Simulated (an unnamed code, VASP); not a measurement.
# WC in VASP and in the unnamed code

File INCAR:

```
ALGO = Normal
EDIFF = 1E-8
ENCUT = 1000
GGA = CA
GGA_COMPAT = F
ISIF = 2
ISMEAR = -1
LASPH = T
LCHARG = F
LEFG = T
LREAL = F
LWAVE = F
NBANDS = 16
NELM = 120
PREC = Accurate
SIGMA = 0.05
```

KPOINTS

```
k-points
0
Gamma
  13 13 12
```

POSCAR

```
WC
1.0
    2.9005014360      0.0000000000      0.0000000000
   -1.4502507180      2.5119079273      0.0000000000
    0.0000000000      0.0000000000      2.8290000000
W C
1 1
Direct
    0.0000000000      0.0000000000      0.0000000000
    0.6666666667      0.3333333333      0.5000000000
```

Input for the unnamed code:

```yaml
crystal:
  lattice:
    - [2.900501436, 0.0, 0.0]
    - [-1.450250718, 2.5119079273, 0.0]
    - [0.0, 0.0, 2.829]
  atoms:
    - { symbol: W, position: [0.0, 0.0, 0.0] }
    - { symbol: C, position: [0.6666666667, 0.3333333333, 0.5] }
kpoints:
  mp_grid: { grid: [13, 13, 12] }
  band_path:
    path:
      - [0.0, 0.0, 0.0]
      - [0.5, 0.0, 0.0]
      - [0.3333333333, 0.3333333333, 0.0]
      - [0.0, 0.0, 0.0]
      - [0.0, 0.0, 0.5]
      - [0.5, 0.0, 0.5]
      - [0.3333333333, 0.3333333333, 0.5]
      - [0.0, 0.0, 0.5]
      - [0.5, 0.0, 0.5]
    npoints: 5
scf:
  occupations: { method: fermi_dirac, width: 0.05 }
hamiltonian:
  xc: lda
  pseudopotentials: { kind: paw }
output:
  forces: true
  stress: true
  eigenvalues: true
  efg: { contact_densities: true }
  write_density: true
  write_potential: true
  elf: true
  volumetric_format: npy
```

Alike in both runs: task electric field gradients; functional LDA; k mesh 13 × 13 × 12; occupations fermi-dirac, width 0.05 eV; no spin polarisation.

|  | VASP | unnamed code |
| --- | --- | --- |
| version | VASP 6.6.1 | unnamed code |
| potentials or method | VASP PAW LDA potentials, release 64 (W_sv, C_h) | PAW with the unnamed code's default frozen-core files, scalar-relativistic |
| plane-wave cutoff (eV) | 1000 | 420 |
| valence electrons in the cell | 18 | 18 |

The unnamed code gave:

| Property | Result |
| --- | --- |
| size of Vzz on the site where it differs most (V/Å²) | 147.6 |

Which values does VASP return?

Size of Vzz on the site where it differs most (V/Å²): 155.4.

LDA's correlation is that of Perdew and Zunger in VASP and of Perdew and Wang (1992) in the unnamed code.

Neither program's run includes spin-orbit coupling.

Cost of the runs:

- unnamed code: 6.4 s of wall time on 1 thread of an Arm Neoverse V2, started by `dft run input.yaml --threads 1 --pin off --max-ram 2048MiB --backend cpu --events-out ev --progress --plain --runs-dir out`.

Each time is that of a single run on a host shared with other jobs, which can slow it. A time includes anything else that the run computed. The unnamed code was a development build.
